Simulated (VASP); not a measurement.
# PbO (R-3m) in VASP: single point with r2SCAN

Aim: the single point of PbO with r2SCAN.

All numbers are computed with VASP 6.6.1; they aren't measurements. Logs are shortened: lines on timing, memory, paths and dates and some standing lists are left out, and cuts for length are marked.

### 1 The cell of the first run

The structure is trigonal, space group R-3m (No. 166). The conventional cell has a = 4.477 Å, b = 4.477 Å, c = 5.559 Å, α = 90.00°, β = 90.00°, γ = 120.00°. Pb (site symmetry -3m) has 8 O at 2.75 to 2.78 Å and 6 Pb at 3.18 Å within 3.6 Å. Within 3.6 Å of O (site symmetry -3m) lie 8 Pb at 2.75 to 2.78 Å and 6 O at 3.18 Å.

### 2 Single point, r2SCAN (epitaxial 111 strain -0.4%)

POSCAR reads:

```
PbO
1.0
    3.1801664514      0.0147840382      0.0147840382
    0.0147840382      3.1801664514      0.0147840382
    0.0147840382      0.0147840382      3.1801664514
Pb O
1 1
Direct
    0.0000000000      0.0000000000      0.0000000000
    0.5000000000      0.5000000000      0.5000000000
```

INCAR.step1 reads:

```
ALGO = Normal ; EDIFF = 1E-5
ENCUT = 660 ; GGA = PE
GGA_COMPAT = F ; ISMEAR = -1
LASPH = T ; LCHARG = F
LREAL = F ; LWAVE = T
NBANDS = 17 ; NELM = 120
PREC = Accurate ; SIGMA = 0.02
```

INCAR.step2 reads:

```
ALGO = Normal ; EDIFF = 1E-6
ENCUT = 660 ; GGA_COMPAT = F
ISIF = 2 ; ISMEAR = -1
ISTART = 1 ; LASPH = T
LCHARG = F ; LMIXTAU = T
LREAL = F ; LWAVE = F
METAGGA = R2SCAN ; NBANDS = 17
NELM = 120 ; PREC = Accurate
SIGMA = 0.02
```

KPOINTS reads:

```
k-points
0
Gamma
  8 8 8
```

Potentials or basis: VASP PAW PBE potentials, release 64 (Pb_d, O).

Launch:

```bash
cat potpaw_PBE.64/Pb_d/POTCAR potpaw_PBE.64/O/POTCAR > POTCAR
cp INCAR.step1 INCAR
mpirun -np 1 vasp_std > vasp.out
cp INCAR.step2 INCAR
mpirun -np 1 vasp_std > vasp.out
```

OUTCAR:

```text
EDIFF = 1E-6
   ENCUT = 660
   ISIF = 2
   ISMEAR = -1
   ISTART = 1
   LASPH = T
   LREAL = F
   METAGGA = R2SCAN
   NELM = 120
   PREC = Accurate

 ion  position               nearest neighbor table
   1  0.000  0.000  0.000-   2 2.75   2 2.75   2 2.75   2 2.75   2 2.75   2 2.75   2 2.78   2 2.78

   2  0.500  0.500  0.500-   1 2.75   1 2.75   1 2.75   1 2.75   1 2.75   1 2.75   1 2.78   1 2.78

  LATTYP: Found a trigonal (rhomboedric) cell.
 ALAT       =     3.1802351791
 COS(alpha) =     0.0093188593

  Lattice vectors:

 A1 = (   3.1801664514,   0.0147840382,   0.0147840382)
 A2 = (   0.0147840382,   3.1801664514,   0.0147840382)
 A3 = (   0.0147840382,   0.0147840382,   3.1801664514)

Analysis of symmetry for initial positions (statically):
=====================================================================
 Subroutine PRICEL returns:
 Original cell was already a primitive cell.

 Routine SETGRP: Setting up the symmetry group for a
 trigonal (rhombohedral) supercell.

 Subroutine GETGRP returns: Found 12 space group operations
 (whereof 12 operations were pure point group operations)
 out of a pool of 12 trial point group operations.

The static configuration has the point symmetry D_3d.

Analysis of symmetry for dynamics (positions and initial velocities):
=====================================================================
 Subroutine PRICEL returns:
 Original cell was already a primitive cell.

 Routine SETGRP: Setting up the symmetry group for a
 trigonal (rhombohedral) supercell.

 Subroutine GETGRP returns: Found 12 space group operations
 (whereof 12 operations were pure point group operations)
 out of a pool of 12 trial point group operations.

The dynamic configuration has the point symmetry D_3d.

 Subroutine INISYM returns: Found 12 space group operations
 (whereof 12 operations are pure point group operations),
 and found     1 'primitive' translations

----------------------------------------------------------------------------------------

                                     Primitive cell

  volume of cell :      32.1604

  direct lattice vectors                    reciprocal lattice vectors
     3.180166451  0.014784038  0.014784038     0.314462479 -0.001455117 -0.001455117
     0.014784038  3.180166451  0.014784038    -0.001455117  0.314462479 -0.001455117
     0.014784038  0.014784038  3.180166451    -0.001455117 -0.001455117  0.314462479

  length of vectors
     3.180235179  3.180235179  3.180235179     0.314469212  0.314469212  0.314469212

  position of ions in fractional coordinates (direct lattice)
     0.000000000  0.000000000  0.000000000
     0.500000000  0.500000000  0.500000000

  ion indices of the primitive-cell ions
   primitive index   ion index
                 1           1
                 2           2

----------------------------------------------------------------------------------------

 KPOINTS: k-points

Automatic generation of k-mesh.
 Grid dimensions read from file:
 generate k-points for:    8    8    8

 Generating k-lattice:

  Cartesian coordinates                     Fractional coordinates (reciprocal lattice)
     0.039307810 -0.000181890 -0.000181890     0.125000000 -0.000000000  0.000000000
    -0.000181890  0.039307810 -0.000181890    -0.000000000  0.125000000  0.000000000
    -0.000181890 -0.000181890  0.039307810     0.000000000  0.000000000  0.125000000

  Length of vectors
     0.039308651  0.039308651  0.039308651

  Shift w.r.t. Gamma in fractional coordinates (k-lattice)
     0.000000000  0.000000000  0.000000000

 Subroutine IBZKPT returns following result:
 ===========================================

 Found     65 irreducible k-points:

 Following reciprocal coordinates:
            Coordinates               Weight
  0.000000  0.000000  0.000000      1.000000
  0.125000  0.000000  0.000000      6.000000
  0.250000  0.000000  0.000000      6.000000
  0.375000  0.000000  0.000000      6.000000
  0.500000  0.000000  0.000000      3.000000
  0.125000  0.125000  0.000000      6.000000
[... 16 lines left out ...]
  0.250000  0.125000  0.125000      6.000000
  0.375000  0.125000  0.125000      6.000000
 [... further k-points ...]
   k-points           NKPTS =     65   k-points in BZ     NKDIM =     65   number of bands    NBANDS=     17
   number of dos      NEDOS =    301   number of ions     NIONS =      2
   total plane-waves  NPLWV =  21952
   dimension x,y,z NGX =    28 NGY =   28 NGZ =   28
   dimension x,y,z NGXF=    56 NGYF=   56 NGZF=   56
   ions per type =               1   1
   NGX,Y,Z   is equivalent  to a cutoff of  14.64, 14.64, 14.64 a.u.
   NGXF,Y,Z  is equivalent  to a cutoff of  29.27, 29.27, 29.27 a.u.
 SYSTEM =  unknown system
   PREC   = accura    normal or accurate (medium, high low for compatibility)
   ISTART =      1    job   : 0-new  1-cont  2-samecut
   ICHARG =      0    charge: 1-file 2-atom 10-const
   ISPIN  =      1    spin polarized calculation?
   LNONCOLLINEAR =      F non collinear calculations
   LSORBIT =      F    spin-orbit coupling
   LASPH  =      T    aspherical Exc in radial PAW
   ENCUT  =  660.0 eV  48.51 Ry    6.96 a.u.   6.66  6.66  6.66*2*pi/ulx,y,z
   NELM   =    120;   NELMIN=  2; NELMDL=  0     # of ELM steps
   EDIFF  = 0.1E-05   stopping-criterion for ELM
   LREAL  =      F    real-space projection
   EDIFFG = 0.1E-04   stopping-criterion for IOM
   NSW    =      0    number of steps for IOM
   IBRION =     -1    ionic relax: 0-MD 1-quasi-New 2-CG
   NFREE  =      0    steps in history (QN), initial steepest desc. (CG)
   ISIF   =      2    stress and relaxation
   ISYM   =      2    0-nonsym 1-usesym 2-fastsym
   POTIM  = 0.5000    time-step for ionic-motion
   TEBEG  =    0.0;   TEEND  =   0.0 temperature during run
   PSTRESS=    0.0 pullay stress
   NELECT =      20.0000    total number of electrons
   NUPDOWN=      -1.0000    fix difference up-down
   EMIN   =  10.00;   EMAX   =-10.00  energy-range for DOS
   EFERMI =   0.00;   METHOD = LEGACY
   ISMEAR =    -1;   SIGMA  =   0.02  broadening in eV -4-tet -1-fermi 0-gaus
   EFERMI_NEDOS =   21; number of points for ismear=-14 and -15
   IALGO  =     38    algorithm
   IMIX   =      4    mixing-type and parameters
     AMIX     =   0.40;   BMIX     =  1.00
     AMIX_MAG =   1.60;   BMIX_MAG =  1.00
  volume/ion in A,a.u.               =      16.08       108.51
  Fermi-wavevector in a.u.,A,eV,Ry     =   1.397369  2.640644 26.567269  1.952639
  Thomas-Fermi vector in A             =   2.520632
   LORBIT       =      0    0 simple, 1 ext, 2 COOP (PROOUT), +10 PAW based schemes
   METAGGA = R2SCAN    functional components
   LHFCALC =     F    Hartree Fock is set to
   AEXX    =    0.0000 exact exchange contribution
   IVDW    =     0    specifies the selected vdW correction
   LEPSILON=     F    determine dielectric tensor
   LRPA    =     F    only Hartree local field effects (RPA)
 non-spin polarized calculation
  energy-cutoff  :      660.00
  volume of cell :       32.16
 maximum number of plane-waves:      1252
   NGX = 13   NGY = 13   NGZ = 13

 number of electron      19.9999999 magnetization

 Free energy of the ion-electron system (eV)
  ---------------------------------------------------
  ext. energy  EPLUGINS =         0.00000000
  ---------------------------------------------------
  free energy    TOTEN  =       -63.66681505 eV

  energy without entropy =      -63.66681468  energy(sigma->0) =      -63.66681487

 E-fermi :   7.2129     XC(G=0): -11.9433

 val. band max:        6.9937476134   @ k =   0.5000   0.1250   0.0000
 cond. band min:       7.4040365545   @ k =   0.5000   0.0000   0.0000
 fundamental gap:      0.4102889411
 Fermi energy:         7.2129408462

 k-point     1 :       0.0000    0.0000    0.0000
  band No.  band energies     occupation
      1     -11.1911      2.00000
      2     -10.4556      2.00000
      3     -10.4556      2.00000
      4      -9.7486      2.00000
      5      -9.7405      2.00000
      6      -9.7405      2.00000
[... 9 lines left out ...]
     16      25.4120      0.00000
     17      26.8423      0.00000

 k-point     2 :       0.1250    0.0000    0.0000
  band No.  band energies     occupation
      1     -11.1002      2.00000
      2     -10.4505      2.00000
      3     -10.3844      2.00000
      4      -9.7748      2.00000
      5      -9.7695      2.00000
      6      -9.7404      2.00000
[... 9 lines left out ...]
     16      25.5478      0.00000
     17      26.3530      0.00000

 k-point     3 :       0.2500    0.0000    0.0000
  band No.  band energies     occupation
      1     -10.8692      2.00000
      2     -10.4382      2.00000
      3     -10.2131      2.00000
      4      -9.8425      2.00000
      5      -9.8385      2.00000
      6      -9.7350      2.00000
[... 9 lines left out ...]
     16      23.5354      0.00000
     17      26.1511      0.00000

 k-point     4 :       0.3750    0.0000    0.0000
  band No.  band energies     occupation
      1     -10.6136      2.00000
      2     -10.4259      2.00000
      3     -10.0508      2.00000
      4      -9.9092      2.00000
      5      -9.9062      2.00000
      6      -9.7293      2.00000
[... 9 lines left out ...]
     16      23.3196      0.00000
     17      26.4465      0.00000

 k-point     5 :       0.5000    0.0000    0.0000
  band No.  band energies     occupation
      1     -10.4959      2.00000
      2     -10.4208      2.00000
      3      -9.9912      2.00000
      4      -9.9363      2.00000
      5      -9.9340      2.00000
      6      -9.7269      2.00000
[... 9 lines left out ...]
     16      24.9881      0.00000
     17      25.0917      0.00000

 k-point     6 :       0.1250    0.1250    0.0000
  band No.  band energies     occupation
      1     -11.0335      2.00000
      2     -10.4130      2.00000
      3     -10.3441      2.00000
      4      -9.7814      2.00000
      5      -9.7744      2.00000
      6      -9.7629      2.00000
[... 9 lines left out ...]
     16      24.4969      0.00000
     17      26.1506      0.00000

 k-point     7 :       0.2500    0.1250    0.0000
  band No.  band energies     occupation
      1     -10.8716      2.00000
      2     -10.3890      2.00000
      3     -10.1821      2.00000
      4      -9.8370      2.00000
      5      -9.7870      2.00000
      6      -9.7612      2.00000
[... 9 lines left out ...]
     16      23.3876      0.00000
     17      25.5357      0.00000

 k-point     8 :       0.3750    0.1250    0.0000
  band No.  band energies     occupation
      1     -10.7225      2.00000
      2     -10.3751      2.00000
      3     -10.0186      2.00000
      4      -9.9027      2.00000
      5      -9.7573      2.00000
      6      -9.7511      2.00000
[... 9 lines left out ...]
     16      24.1273      0.00000
     17      25.1456      0.00000
[... 203 lines left out ...]
      1     -11.0782      2.00000
      2     -10.2180      2.00000
      3      -9.9035      2.00000
      4      -9.8722      2.00000
      5      -9.6673      2.00000
      6      -9.1094      2.00000
[... 9 lines left out ...]
     16      23.8519      0.00000
     17      24.6642      0.00000

 k-point    20 :      -0.3750    0.3750    0.0000
  band No.  band energies     occupation
      1     -11.0262      2.00000
      2     -10.2338      2.00000
      3      -9.8794      2.00000
      4      -9.8770      2.00000
      5      -9.7388      2.00000
      6      -9.2133      2.00000
[... 9 lines left out ...]
     16      24.3380      0.00000
     17      24.5323      0.00000

 k-point    21 :       0.5000    0.5000    0.0000
  band No.  band energies     occupation
      1     -11.1384      2.00000
      2     -10.2002      2.00000
      3      -9.9019      2.00000
      4      -9.8926      2.00000
      5      -9.5950      2.00000
      6      -9.0017      2.00000
[... 9 lines left out ...]
     16      24.2380      0.00000
     17      24.3677      0.00000

 k-point    22 :       0.1250    0.1250    0.1250
  band No.  band energies     occupation
      1     -10.9829      2.00000
      2     -10.3392      2.00000
      3     -10.3392      2.00000
      4      -9.7942      2.00000
      5      -9.7942      2.00000
      6      -9.7534      2.00000
[... 9 lines left out ...]
     16      24.6590      0.00000
     17      24.6590      0.00000

 k-point    23 :       0.2500    0.1250    0.1250
  band No.  band energies     occupation
      1     -10.8637      2.00000
      2     -10.3272      2.00000
      3     -10.1621      2.00000
      4      -9.8674      2.00000
      5      -9.7953      2.00000
      6      -9.7124      2.00000
[... 9 lines left out ...]
     16      23.8711      0.00000
     17      24.1568      0.00000

 k-point    24 :       0.3750    0.1250    0.1250
  band No.  band energies     occupation
      1     -10.7636      2.00000
      2     -10.3151      2.00000
      3      -9.9916      2.00000
      4      -9.9388      2.00000
      5      -9.7842      2.00000
      6      -9.6406      2.00000
[... 9 lines left out ...]
     16      23.4654      0.00000
     17      24.8109      0.00000

 [... further k-points ...]

------------------------ aborting loop because EDIFF is reached ----------------------------------------

  FORCE on cell =-STRESS in cart. coord.  units (eV):
  Direction    XX          YY          ZZ          XY          YZ          ZX
  --------------------------------------------------------------------------------------
  -------------------------------------------------------------------------------------
  Total        0.0241290      0.0241290      0.0241290      0.0028557      0.0028557      0.0028557
  in kB        1.2020674      1.2020674      1.2020674      0.1422650      0.1422650      0.1422650
  external PRESSURE =       1.2020674 kB  Pullay stress =       0.0000000 kB

 VOLUME and BASIS-vectors are now :
 -----------------------------------------------------------------------------
  energy-cutoff  :      660.00
  volume of cell :       32.16
      direct lattice vectors                 reciprocal lattice vectors
     3.180166451  0.014784038  0.014784038     0.314462479 -0.001455117 -0.001455117
     0.014784038  3.180166451  0.014784038    -0.001455117  0.314462479 -0.001455117
     0.014784038  0.014784038  3.180166451    -0.001455117 -0.001455117  0.314462479

 POSITION                                       TOTAL-FORCE (eV/Angst)
 -----------------------------------------------------------------------------------
      0.00000      0.00000      0.00000        -0.000000     -0.000000     -0.000000
      1.60487      1.60487      1.60487         0.000000      0.000000      0.000000
 -----------------------------------------------------------------------------------
    total drift:                               -0.000000      0.000000      0.000000

  FREE ENERGIE OF THE ION-ELECTRON SYSTEM (eV)
  ---------------------------------------------------
  free  energy   TOTEN  =       -63.6668150545 eV

  energy  without entropy=      -63.6668146798  energy(sigma->0) =      -63.66681487
```

It used 140 s of CPU time on 1 thread of Intel Xeon 8481C, on a shared host.

What came out:

```yaml
Free_energy: -63.6668 eV
Pressure: 0.1 GPa
Band_gap_on_the_k_mesh: 0.41 eV (least direct gap 0.46 eV)
```

Caveat: the cell differs from its parent crystal (epitaxial 111 strain -0.4%); the structure was generated, so it needn't be the stable form of PbO; the PAW data sets were made with another functional, which shifts forces and pressure a little; spin-orbit coupling is left out, which moves the levels of the heavy elements. A k mesh can miss the band edges.
